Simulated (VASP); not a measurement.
The system is Ge2N.

```xyz
6
Lattice="4.4261 0.0000 0.0000 -2.2131 3.8331 0.0000 0.0000 0.0000 6.1632" Properties=species:S:1:pos:R:3 pbc="T T T"
Ge    0.0000    2.5554    1.5408
Ge    2.2131    1.2777    4.6224
Ge    0.0000    0.0000    0.0000
Ge    0.0000    0.0000    3.0816
N     0.0000    2.5554    4.6224
N     2.2131    1.2777    1.5408
```

The cell was generated, and may not be a known phase.

```yaml
Program: VASP 6.6.1
Task: relaxation of cell and atoms
Functional: PBE
Potentials_or_basis: VASP PAW PBE potentials, release 64 (Ge_d, N)
Cutoff: 600 eV
k_mesh: 6 × 6 × 4
Occupations: gaussian, width 0.1 eV
Spin: no spin polarisation
```

At the start: pressure -10.6 GPa; volume 17.43 Å³/atom.

**Question.** Where does the relaxation end?

**Answer.** Over 10 steps the energy falls by 128.1 meV/atom and the volume is 14.48 Å³/atom (-16.9 %); space group P6_3/mmc (No. 194, to 0.1 Å) before and after.

The path:
```
step  energy change (eV)  largest force (eV/Å)  pressure (GPa)  volume (Å³)
   1              0.0000                0.0000          -10.61       104.56
   2             -0.6258                0.0000            0.42        88.06
   3             -0.6261                0.0000           -0.08        88.44
   4             -0.6457                0.0000           -0.15        88.20
   5             -0.7062                0.0000            0.24        87.40
   6             -0.7594                0.0000            1.96        85.45
   7             -0.7609                0.0000            1.25        85.96
   8             -0.7623                0.0000            1.54        85.72
   9             -0.7605                0.0000           -1.13        88.23
  10             -0.7688                0.0000            0.10        86.88
```

Final structure:
```
CELL_PARAMETERS angstrom
4.37787 0.00000 0.00000
-2.18893 3.79134 0.00000
0.00000 0.00000 5.23445
ATOMIC_POSITIONS crystal
Ge 0.33333 0.66667 0.25000
Ge 0.66667 0.33333 0.75000
Ge 0.00000 0.00000 0.00000
Ge 0.00000 0.00000 0.50000
N 0.33333 0.66667 0.75000
N 0.66667 0.33333 0.25000
```

Caveat: the volume moved by over 15 % at a fixed basis, so the end points are rough.

Cost: the PBE cell relaxation behind this (6 atoms in its input) took 12 min (wall time) on one MPI rank of Intel Xeon Platinum 8259CL (Skylake/Cascade Lake). Command: `mpirun -np 1 vasp_std > vasp.out`. The host was shared with other jobs.
